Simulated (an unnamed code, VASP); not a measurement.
**Two plane-wave programs on LiCa**

INCAR

```
PREC     = Accurate       # precision mode
ENCUT    = 750            # plane-wave cutoff, eV
EDIFF    = 1E-6           # SCF threshold, eV
ISMEAR   = -1             # smearing method
SIGMA    = 0.0164         # smearing width, eV
LREAL    = False          # projectors in reciprocal space
LASPH    = True           # aspherical terms in the spheres
NELM     = 120            # most SCF steps
ALGO     = Normal         # electronic algorithm
ISIF     = 2              # what is computed and relaxed
LWAVE    = False          # write WAVECAR
LCHARG   = True           # write CHGCAR
GGA      = PE             # functional
LELF     = True           # ELF
LVHAR    = True         
NBANDS   = 14             # bands
GGA_COMPAT= False
```

Contents of KPOINTS:

```
regular mesh
0
Gamma
  8 8 8
```

File POSCAR:

```
LiCa
1.0
    3.4157620000      0.0000000000      0.0000000000
    0.0000000000      3.4157620000      0.0000000000
    0.0000000000      0.0000000000      3.4157620000
Li Ca
1 1
Direct
    0.0000000000      0.0000000000      0.0000000000
    0.5000000000      0.5000000000      0.5000000000
```

Input for the unnamed code:

```yaml
crystal:
  lattice:
    - [3.415762, 0.0, 0.0]
    - [0.0, 3.415762, 0.0]
    - [0.0, 0.0, 3.415762]
  atoms:
    - { symbol: Li, position: [0.0, 0.0, 0.0] }
    - { symbol: Ca, position: [0.5, 0.5, 0.5] }
  symmetry: { tolerance: 0.0003 }
kpoints:
  mp_grid: { grid: [8, 8, 8], shift: [0, 0, 0] }
  band_path:
    path:
      - [0.0, 0.0, 0.0]
      - [0.0, 0.5, 0.0]
      - [0.5, 0.5, 0.0]
      - [0.0, 0.0, 0.0]
      - [0.5, 0.5, 0.5]
      - [0.0, 0.5, 0.0]
      - [0.5, 0.5, 0.5]
      - [0.5, 0.5, 0.0]
    npoints: 8
magnetization:
  spin_polarized: false
scf:
  occupations: { method: fermi_dirac, width: 0.0164 }
  lower_state_search: "off"
  max_iter: 200
hamiltonian:
  pseudopotentials: { kind: paw }
  xc: pbe
basis:
  ecutwfc: 420
  fft_grid_basis: typed
output:
  forces: true
  stress: true
  eigenvalues: true
  bader: true
  populations: true
  elf: true
  write_potential: true
  volumetric_format: npy
  dos:
    e_range: [-12, 8]
    de: 0.05
    projected: { site_lists: { Ca: [Ca], Li: [Li] } }
checkpoint:
  read: saved_state
```

Alike in both runs: task single point; functional PBE; k mesh 8 × 8 × 8; occupations fermi-dirac, width 0.0164 eV; no spin polarisation.

```csv
,VASP,unnamed code
version,VASP 6.6.1,unnamed code
potentials or method,"VASP PAW PBE potentials, release 64 (Li_sv, Ca_sv)",PAW plane waves
plane-wave cutoff (eV),750,420
valence electrons in the cell,13,13
```

```csv
,VASP,unnamed code,unnamed code less VASP
pressure (GPa),15.8,15.9,+0.07
```
